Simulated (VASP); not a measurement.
A run of VASP 6.6.1:

INCAR

```
SYSTEM = GaBiSe4
ALGO = Normal
EDIFF = 1E-7
EDIFFG = -0.08
ENCUT = 500
GGA = PE
GGA_COMPAT = .FALSE.
IBRION = 2
ISIF = 3
ISMEAR = 0
LASPH = .TRUE.
LCHARG = .FALSE.
LREAL = .FALSE.
LWAVE = .FALSE.
NELM = 120
NELMIN = 4
NSW = 36
PREC = Accurate
SIGMA = 0.15
```

KPOINTS

```
k-points
0
G
  3 3 3
  0 0 0
```

Contents of POSCAR:

```
GaBiSe4
1.0
    0.0000000000      4.2244763500      4.2244763500
    4.2244763500      0.0000000000      4.2244763500
    4.2244763500      4.2244763500      0.0000000000
Ga Bi Se
1 1 4
Direct
    0.5000000000      0.5000000000      0.5000000000
    0.7500000000      0.7500000000      0.7500000000
    0.1242427200      0.1242427200      0.1242427200
    0.6272718300      0.1242427200      0.1242427200
    0.1242427200      0.6272718300      0.1242427200
    0.1242427200      0.1242427200      0.6272718300
```

Potentials or basis: VASP PAW PBE potentials, release 64 (Ga_d, Bi_d, Se).

Command:

```bash
$ cat potpaw_PBE.64/Ga_d/POTCAR potpaw_PBE.64/Bi_d/POTCAR potpaw_PBE.64/Se/POTCAR > POTCAR
$ mpirun -np 1 vasp_std > vasp.out
```

Hardware: 1 thread of Intel Xeon 8481C, on a shared host.

Question: Estimate the wall time of this run.

Answer: Run time: 2.4 min on 1 thread of Intel Xeon 8481C, with other jobs on the host, peak memory 0.34 GiB. Counts: scf iterations 50, k points 4, ion steps 5.
